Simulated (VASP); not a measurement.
# MnB6 in VASP: a series of runs

The runs below take MnB6 through single point, relaxation of cell and atoms, with PBE.

Program: VASP 6.6.1. These are calculated values, not measurements. Logs are shortened: lines on timing, memory, paths and dates and some standing lists are left out, and cuts for length are marked.

## 1. The cell of the first run

The typed cell holds 7 atoms: a = 3.603 Å, b = 3.834 Å, c = 3.833 Å, α = 79.15°, β = 89.55°, γ = 89.58°.

## 2. Single point, PBE

Input file INCAR:

```
ALGO = Normal
EDIFF = 1E-7
ENCUT = 520
GGA = PE
ISIF = 2
ISMEAR = 0
LASPH = T
LCHARG = F
LREAL = F
LWAVE = F
NBANDS = 24
NELM = 80
PREC = Accurate
SIGMA = 0.2
```

Input file KPOINTS:

```
k-points
0
Gamma
  6 6 6
```

Input file POSCAR:

```
MnB6
1.0
   -0.0347896913     -0.0005395954      3.6029540807
   -2.9547603225      2.4424147124      0.0002208105
   -2.9541666285     -2.4416496785      0.0009151939
Mn B
1 6
Direct
    1.0000019416      0.9999985758     -0.0000028135
    0.7532452015      0.5376084564      0.9219425155
    0.2467971913      0.0780363971      0.4624060219
    0.2467490384      0.4623981375      0.0780466727
    0.7532042725      0.9219673251      0.5375960764
    0.4999550683      0.7859556479      0.2140500634
    0.5000472865      0.2140354601      0.7859614636
```

Potentials or basis: VASP PAW PBE potentials, release 64 (Mn_pv, B).

On the command line:

```console
cat potpaw_PBE.64/Mn_pv/POTCAR potpaw_PBE.64/B/POTCAR > POTCAR
mpirun -np 1 vasp_std > vasp.out
```

OUTCAR:

```text
EDIFF = 1E-7
   ENCUT = 520
   GGA = PE
   ISIF = 2
   ISMEAR = 0
   LASPH = T
   LREAL = F
   NELM = 80
   PREC = Accurate

 ion  position               nearest neighbor table
   1  0.000  1.000  1.000-   5 2.06   3 2.06   2 2.06   4 2.06   7 2.08   6 2.08   7 2.08   6 2.08
                             3 2.21   5 2.21   4 2.21   2 2.21
   2  0.753  0.538  0.922-   7 1.71   6 1.83   5 1.88   4 1.88   4 1.92   1 2.06   1 2.21
   3  0.247  0.078  0.462-   7 1.71   6 1.83   4 1.88   5 1.88   5 1.92   1 2.06   1 2.21
   4  0.247  0.462  0.078-   6 1.71   7 1.83   3 1.88   2 1.88   2 1.92   1 2.06   1 2.21
   5  0.753  0.922  0.538-   6 1.71   7 1.83   2 1.88   3 1.88   3 1.92   1 2.06   1 2.21
   6  0.500  0.786  0.214-   4 1.71   5 1.71   3 1.83   2 1.83   1 2.08   1 2.08   7 2.09
   7  0.500  0.214  0.786-   2 1.71   3 1.71   5 1.83   4 1.83   1 2.08   1 2.08   6 2.09

  LATTYP: Found a triclinic cell.
 ALAT       =     3.8325910895
 B/A-ratio  =     1.2743505274
 C/A-ratio  =     0.9401269260
 COS(alpha) =     0.0002907507
 COS(beta)  =     0.0077766070
 COS(gamma) =     0.6369817724

  Lattice vectors:

 A1 = (  -2.9541666285,  -2.4416496785,   0.0009151939)
 A2 = (   0.0005936940,  -4.8840643909,   0.0006943834)
 A3 = (  -0.0347896913,  -0.0005395954,   3.6029540807)

Analysis of symmetry for initial positions (statically):
=====================================================================
 Subroutine PRICEL returns:
 Original cell was already a primitive cell.

 Routine SETGRP: Setting up the symmetry group for a
 triclinic supercell.

 Subroutine GETGRP returns: Found  1 space group operations
 (whereof  1 operations were pure point group operations)
 out of a pool of  2 trial point group operations.

The static configuration has the point symmetry C_1 .

Analysis of symmetry for dynamics (positions and initial velocities):
=====================================================================
 Subroutine PRICEL returns:
 Original cell was already a primitive cell.

 Routine SETGRP: Setting up the symmetry group for a
 triclinic supercell.

 Subroutine GETGRP returns: Found  1 space group operations
 (whereof  1 operations were pure point group operations)
 out of a pool of  2 trial point group operations.

The dynamic configuration has the point symmetry C_1 .

 Subroutine INISYM returns: Found  1 space group operations
 (whereof  1 operations are pure point group operations),
 and found     1 'primitive' translations

[... 107 lines left out ...]
   NSW    =      0    number of steps for IOM
   IBRION =     -1    ionic relax: 0-MD 1-quasi-New 2-CG
   NFREE  =      0    steps in history (QN), initial steepest desc. (CG)
   ISIF   =      2    stress and relaxation
   ISYM   =      2    0-nonsym 1-usesym 2-fastsym
   POTIM  = 0.5000    time-step for ionic-motion
   TEBEG  =    0.0;   TEEND  =   0.0 temperature during run
   PSTRESS=    0.0 pullay stress
   NELECT =      31.0000    total number of electrons
   NUPDOWN=      -1.0000    fix difference up-down
   EMIN   =  10.00;   EMAX   =-10.00  energy-range for DOS
   EFERMI =   0.00;   METHOD = LEGACY
   ISMEAR =     0;   SIGMA  =   0.20  broadening in eV -4-tet -1-fermi 0-gaus
   EFERMI_NEDOS =   21; number of points for ismear=-14 and -15
   IALGO  =     38    algorithm
   IMIX   =      4    mixing-type and parameters
     AMIX     =   0.40;   BMIX     =  1.00
     AMIX_MAG =   1.60;   BMIX_MAG =  1.00
  volume/ion in A,a.u.               =       7.43        50.12
  Fermi-wavevector in a.u.,A,eV,Ry     =   1.377916  2.603884 25.832737  1.898653
  Thomas-Fermi vector in A             =   2.503026
   LORBIT       =      0    0 simple, 1 ext, 2 COOP (PROOUT), +10 PAW based schemes
   GGA     = PE    functional components
   LHFCALC =     F    Hartree Fock is set to
   AEXX    =    0.0000 exact exchange contribution
   IVDW    =     0    specifies the selected vdW correction
   LEPSILON=     F    determine dielectric tensor
   LRPA    =     F    only Hartree local field effects (RPA)
 non-spin polarized calculation
 Gauss-broadening in eV      SIGMA  =   0.20
  energy-cutoff  :      520.00
  volume of cell :       51.99
 maximum number of plane-waves:      1414
   NGX = 13   NGY = 15   NGZ = 15

 number of electron      31.0000011 magnetization

 Free energy of the ion-electron system (eV)
  ---------------------------------------------------
  ext. energy  EPLUGINS =         0.00000000
  ---------------------------------------------------
  free energy    TOTEN  =       -49.67377388 eV

  energy without entropy =      -49.64077052  energy(sigma->0) =      -49.65727220

 E-fermi :   7.7470     XC(G=0): -12.3347

 val. band max:        7.7239558990   @ k =   0.3333   0.1667   0.3333
 cond. band min:       7.7685755889   @ k =   0.5000   0.3333   0.3333
 fundamental gap:      0.0446196899
 Fermi energy:         7.7470109774

 k-point     1 :       0.0000    0.0000    0.0000
  band No.  band energies     occupation
      1     -40.6825      2.00000
      2     -40.5264      2.00000
      3     -40.2929      2.00000
      4      -7.4583      2.00000
      5      -1.5632      2.00000
      6       0.2432      2.00000
[... 637 lines left out ...]
     23      15.0355      0.00000
     24      15.9076      0.00000

 [... further k-points ...]

------------------------ aborting loop because EDIFF is reached ----------------------------------------

  FORCE on cell =-STRESS in cart. coord.  units (eV):
  Direction    XX          YY          ZZ          XY          YZ          ZX
  --------------------------------------------------------------------------------------
  -------------------------------------------------------------------------------------
  Total        0.0718278      0.0449399     -0.0343229      0.0161183      0.0194145      0.0110805
  in kB        2.2135296      1.3849203     -1.0577355      0.4967190      0.5982993      0.3414710
  external PRESSURE =       0.8469048 kB  Pullay stress =       0.0000000 kB

 VOLUME and BASIS-vectors are now :
 -----------------------------------------------------------------------------
  energy-cutoff  :      520.00
  volume of cell :       51.99
      direct lattice vectors                 reciprocal lattice vectors
    -0.034789691 -0.000539595  3.602954081     0.000053365  0.000039467  0.277550548
    -2.954760322  2.442414712  0.000220811    -0.169209267  0.204726709 -0.001603203
    -2.954166628 -2.441649679  0.000915194    -0.169262297 -0.204768317 -0.001665043

 POSITION                                       TOTAL-FORCE (eV/Angst)
 -----------------------------------------------------------------------------------
     -5.90891      0.00077      0.00114        -0.000263     -0.000157     -0.000084
     -4.33828     -0.93840      2.71487        -0.004513     -0.000302     -0.007857
     -1.60519     -0.93857      0.88964         0.004217     -0.000233      0.007223
     -1.60542      0.93867      0.88920         0.004435     -0.000101      0.008104
     -4.33854      0.93880      2.71446        -0.003983      0.000476     -0.007242
     -2.97204      1.39672      1.80168         0.000168     -0.004341      0.000545
     -2.97168     -1.39655      1.80241        -0.000061      0.004657     -0.000690
 -----------------------------------------------------------------------------------
    total drift:                               -0.000001     -0.000000      0.000001

  FREE ENERGIE OF THE ION-ELECTRON SYSTEM (eV)
  ---------------------------------------------------
  free  energy   TOTEN  =       -49.6737738763 eV

  energy  without entropy=      -49.6407705234  energy(sigma->0) =      -49.65727220
```

OSZICAR:

```text
N       E                     dE             d eps       ncg     rms          rms(c)
DAV:   1     0.212853044685E+03    0.21285E+03   -0.15628E+04  5440   0.132E+03
DAV:   2    -0.440568248729E+02   -0.25691E+03   -0.23919E+03  5848   0.359E+02
DAV:   3    -0.572087053029E+02   -0.13152E+02   -0.12701E+02  6960   0.824E+01
DAV:   4    -0.574257517557E+02   -0.21705E+00   -0.21659E+00  6392   0.103E+01
DAV:   5    -0.574291507983E+02   -0.33990E-02   -0.33983E-02  7072   0.124E+00    0.333E+01
DAV:   6    -0.771131292443E+02   -0.19684E+02   -0.10678E+02  5608   0.130E+02    0.600E+01
DAV:   7    -0.494432926828E+02    0.27670E+02   -0.60910E+01  5696   0.124E+02    0.732E+00
DAV:   8    -0.498065161663E+02   -0.36322E+00   -0.65483E+00  5688   0.161E+01    0.371E+00
DAV:   9    -0.497174829299E+02    0.89033E-01   -0.56699E-01  6832   0.916E+00    0.350E+00
DAV:  10    -0.496753322512E+02    0.42151E-01   -0.89041E-02  6456   0.383E+00    0.118E+00
DAV:  11    -0.496737529049E+02    0.15793E-02   -0.65211E-03  6576   0.663E-01    0.574E-01
DAV:  12    -0.496738197850E+02   -0.66880E-04   -0.51121E-04  6472   0.165E-01    0.242E-01
DAV:  13    -0.496737692459E+02    0.50539E-04   -0.19362E-04  6776   0.168E-01    0.368E-02
DAV:  14    -0.496737736553E+02   -0.44094E-05   -0.18938E-05  6176   0.368E-02    0.123E-02
DAV:  15    -0.496737738037E+02   -0.14840E-06   -0.12701E-06  6944   0.134E-02    0.215E-03
DAV:  16    -0.496737738763E+02   -0.72567E-07   -0.74594E-08  3888   0.284E-03
   1 F= -.49673774E+02 E0= -.49657272E+02  d E =-.330034E-01
```

stdout:

```text
POSCAR found type information on POSCAR MnB
 POSCAR found :  2 types and       7 ions
 scaLAPACK will be used
 LDA part: xc-table for (Slater+PW92), standard interpolation
 POSCAR, INCAR and KPOINTS ok, starting setup
 FFT: planning ... GRIDC
 FFT: planning ... GRID_SOFT
 FFT: planning ... GRID
 WAVECAR not read
 entering main loop
```

It took 3.6 min on 1 thread of Intel Xeon 8259CL, shared host; peak memory 0.25 GiB.

Results:

```
Free energy            : -49.6738 eV
Pressure               : 0.1 GPa
Largest force          : 0.009 eV/Å
Band gap on the k mesh : zero (an odd number of electrons rules out a gap without spin polarisation)
```

Forces on the atoms (eV/Å):
```
Mn   0.000  0.000  0.000
B   -0.005  0.000 -0.008
B    0.004  0.000  0.007
B    0.004  0.000  0.008
B   -0.004  0.000 -0.007
B    0.000 -0.004  0.001
B    0.000  0.005 -0.001
```

Stress tensor (GPa, compression positive):
```
 0.22  0.05  0.03
 0.05  0.14  0.06
 0.03  0.06 -0.11
```

Levels at points of the mesh, in eV from the Fermi level:
```tsv
k point	band 12	band 13	band 14	band 15	band 16	band 17	band 18	band 19	band 20	band 21
(0.00, 0.00, 0.00)	-4.13	-3.40	-3.39	-1.40	0.66	2.77	3.11	3.69	3.91	4.76
(0.50, 0.00, 0.00)	-3.66	-3.35	-2.67	-1.21	0.42	1.13	1.77	2.53	4.51	4.62
(0.00, 0.50, 0.00)	-4.06	-2.82	-2.42	-2.27	0.08	1.93	2.62	3.63	4.04	5.01
(0.50, 0.50, 0.00)	-3.11	-2.21	-2.07	-1.43	-0.51	0.57	1.89	2.87	5.09	5.68
(0.00, 0.00, 0.50)	-4.06	-2.82	-2.42	-2.27	0.08	1.93	2.61	3.64	4.05	5.01
(0.50, 0.00, 0.50)	-3.12	-2.21	-2.07	-1.43	-0.51	0.57	1.89	2.87	5.08	5.68
(0.00, 0.50, 0.50)	-3.71	-3.24	-2.62	-0.71	-0.21	0.93	3.55	3.65	4.16	4.63
(0.50, 0.50, 0.50)	-2.71	-1.63	-1.42	-0.86	-0.72	0.83	3.38	3.40	4.82	7.69
```

Caveat: the run has no spin polarisation. Spin polarisation is off, so any magnetic state and its effect on volume and gap are missing.

## 3. Single point, PBE

Input file INCAR:

```
SYSTEM = MnB6
ALGO = Normal
EDIFF = 1E-6
ENCUT = 520
GGA = PE
ISIF = 2
ISMEAR = 0
LASPH = .True.
LCHARG = .False.
LREAL = .False.
LWAVE = .False.
NBANDS = 24
NELM = 60
PREC = Accurate
SIGMA = 0.1
```

Input file KPOINTS:

```
k-points
0
Gamma
  8 8 8
  0 0 0
```

Input file POSCAR:

```
MnB6
1.0
    2.9546076306     -2.4425261254      0.0011719706
    2.9546076306      2.4425261254      0.0011719706
   -0.0326703406      0.0000000000      3.6040253812
Mn B
1 6
Direct
    0.0000000000      0.0000000000      0.0000000000
    0.4628286753      0.0766724735      0.7527808411
    0.9233275265      0.5371713247      0.2472191589
    0.5371713247      0.9233275265      0.2472191589
    0.0766724735      0.4628286753      0.7527808411
    0.2134093282      0.7865906718      0.5000000000
    0.7865906718      0.2134093282      0.5000000000
```

Potentials or basis: VASP PAW PBE potentials, release 64 (Mn_pv, B).

On the command line:

```console
cat potpaw_PBE.64/Mn_pv/POTCAR potpaw_PBE.64/B/POTCAR > POTCAR
mpirun -np 1 vasp_std > vasp.out
```

Wall time 4.6 min (1 thread of Intel Xeon 8259CL, shared host); peak memory 0.28 GiB.

It converged, with:

| Quantity | Value |
| --- | --- |
| Free energy | -49.6572 eV |
| Pressure | 0.0 GPa |
| Band gap on the k mesh | zero (an odd number of electrons rules out a gap without spin polarisation) |

Stress tensor (GPa, compression positive):
```
 0.05  0.00 -0.07
 0.00  0.03  0.00
-0.07  0.00 -0.05
```

Levels at points of the mesh, in eV from the Fermi level:
| k point | band 12 | band 13 | band 14 | band 15 | band 16 | band 17 | band 18 | band 19 |
| --- | --- | --- | --- | --- | --- | --- | --- | --- |
| (0.00, 0.00, 0.00) | -4.15 | -3.40 | -3.37 | -1.38 | 0.70 | 2.78 | 3.14 | 3.68 |
| (0.50, 0.00, 0.00) | -4.06 | -2.82 | -2.39 | -2.26 | 0.11 | 1.96 | 2.63 | 3.63 |
| (0.50, 0.50, 0.00) | -3.70 | -3.26 | -2.61 | -0.68 | -0.16 | 0.93 | 3.57 | 3.68 |
| (0.00, 0.00, 0.50) | -3.63 | -3.32 | -2.66 | -1.20 | 0.43 | 1.13 | 1.77 | 2.54 |
| (0.50, 0.00, 0.50) | -3.09 | -2.20 | -2.05 | -1.42 | -0.50 | 0.58 | 1.91 | 2.88 |
| (0.50, 0.50, 0.50) | -2.70 | -1.64 | -1.41 | -0.85 | -0.71 | 0.86 | 3.38 | 3.43 |

Caveat: the run has no spin polarisation.

## 4. Relaxation of cell and atoms, PBE

Input file INCAR:

```
PREC = Accurate
ENCUT = 600
EDIFF = 1E-6
ISMEAR = 0
SIGMA = 0.1
LREAL = F
LASPH = T
NELM = 80
ALGO = Normal
ISIF = 3
LWAVE = F
LCHARG = F
GGA = PE
IBRION = 2
NSW = 100
EDIFFG = -0.01
```

Input file KPOINTS:

```
regular mesh
0
Gamma
  8 8 8
```

Input file POSCAR:

```
MnB6
1.0
    2.9550033822     -2.4434082438      0.0000000000
    2.9550033822      2.4434082438      0.0000000000
   -0.0341035185      0.0000000000      3.6020947544
Mn B
1 6
Direct
    0.0000000000      0.0000000000      0.0000000000
    0.4623514202      0.0779856046      0.7530874786
    0.9220143954      0.5376485798      0.2469125214
    0.5376485798      0.9220143954      0.2469125214
    0.0779856046      0.4623514202      0.7530874786
    0.2139862379      0.7860137621      0.5000000000
    0.7860137621      0.2139862379      0.5000000000
```

On the command line:

```console
cat potpaw_PBE.64/Mn_pv/POTCAR potpaw_PBE.64/B/POTCAR > POTCAR
mpirun -np 1 vasp_std > vasp.out
```

It took 8.6 min on 1 thread of Intel Xeon 8259CL, shared host; peak memory 0.31 GiB.

Results (log left out):

- Free energy: -49.6628 eV
- Energy gained by relaxing: 0.1 meV/atom
- Ionic steps: 4
- Pressure after relaxing: -0.1 GPa
- Band gap on the k mesh: zero (an odd number of electrons rules out a gap without spin polarisation)

Forces in eV/Å, atoms in the order of the input:
```
Mn   0.000  0.000  0.000
B    0.002  0.000 -0.002
B   -0.002  0.000  0.002
B   -0.002  0.000  0.002
B    0.002  0.000 -0.002
B    0.000  0.001  0.000
B    0.000 -0.001  0.000
```

Stress tensor (GPa, compression positive):
```
-0.03  0.00  0.06
 0.00 -0.02  0.00
 0.06  0.00 -0.10
```

Step by step:
```csv
step,energy change (eV),largest force (eV/Å),pressure (GPa),volume (Å³)
1,0.0000,0.0370,-0.02,52.02
2,-0.0002,0.0227,-0.02,52.01
3,-0.0004,0.0149,0.06,52.00
4,-0.0004,0.0028,-0.05,52.02
```

Final structure:
```xyz
7
Lattice="2.9547 -2.4425 0.0005 2.9547 2.4425 0.0005 -0.0335 0.0000 3.6040" Properties=species:S:1:pos:R:3 pbc="T T T"
Mn    2.9547   -2.4425    0.0005
B     1.5688   -0.9432    2.7133
B     4.3070   -0.9432    0.8917
B     4.3070    0.9432    0.8917
B     1.5688    0.9432    2.7133
B     2.9379    1.3996    1.8025
B     2.9379   -1.3996    1.8025
```

Levels at points of the mesh, in eV from the Fermi level:
| k point | band 12 | band 13 | band 14 | band 15 | band 16 | band 17 | band 18 | band 19 |
| --- | --- | --- | --- | --- | --- | --- | --- | --- |
| (0.00, 0.00, 0.00) | -4.15 | -3.41 | -3.36 | -1.38 | 0.71 | 2.78 | 3.14 | 3.68 |
| (0.50, 0.00, 0.00) | -4.06 | -2.82 | -2.39 | -2.26 | 0.11 | 1.96 | 2.63 | 3.63 |
| (0.50, 0.50, 0.00) | -3.70 | -3.26 | -2.61 | -0.68 | -0.16 | 0.93 | 3.57 | 3.68 |
| (0.00, 0.00, 0.50) | -3.63 | -3.32 | -2.65 | -1.20 | 0.43 | 1.14 | 1.77 | 2.54 |
| (0.50, 0.00, 0.50) | -3.09 | -2.20 | -2.04 | -1.42 | -0.50 | 0.59 | 1.91 | 2.88 |
| (0.50, 0.50, 0.50) | -2.70 | -1.64 | -1.41 | -0.85 | -0.71 | 0.86 | 3.38 | 3.43 |

Caveat: the run has no spin polarisation.

## 5. Overview

```tsv
task	cell	k mesh	cutoff (eV)	smearing	gap on the mesh (eV)	pressure (GPa)
single point	a = 3.603, b = 3.834, c = 3.833 Å, angles 79.2, 89.6, 89.6°, 7 atoms, atomic positions A	6 × 6 × 6	520	gaussian 0.2 eV	none	0.1
single point	a = 3.833, b = 3.833, c = 3.604 Å, angles 90.4, 90.4, 79.2°, 7 atoms, atomic positions B	8 × 8 × 8	520	gaussian 0.1 eV	none	0.0
relaxation of cell and atoms	relaxed from a = 3.834, b = 3.834, c = 3.602 Å, angles 90.4, 90.4, 79.2°, 7 atoms, atomic positions C	8 × 8 × 8	600	gaussian 0.1 eV	none	-0.1
```

Alike in all rows: level PBE; potentials or basis VASP PAW PBE potentials, release 64 (Mn_pv, B); no spin polarisation.

Caveats: the run has no spin polarisation.

Total energies depend on the potentials used, so only differences within one code and one set of settings carry meaning.

The gap in the log of VASP goes by the Fermi energy; the results here count the filled bands.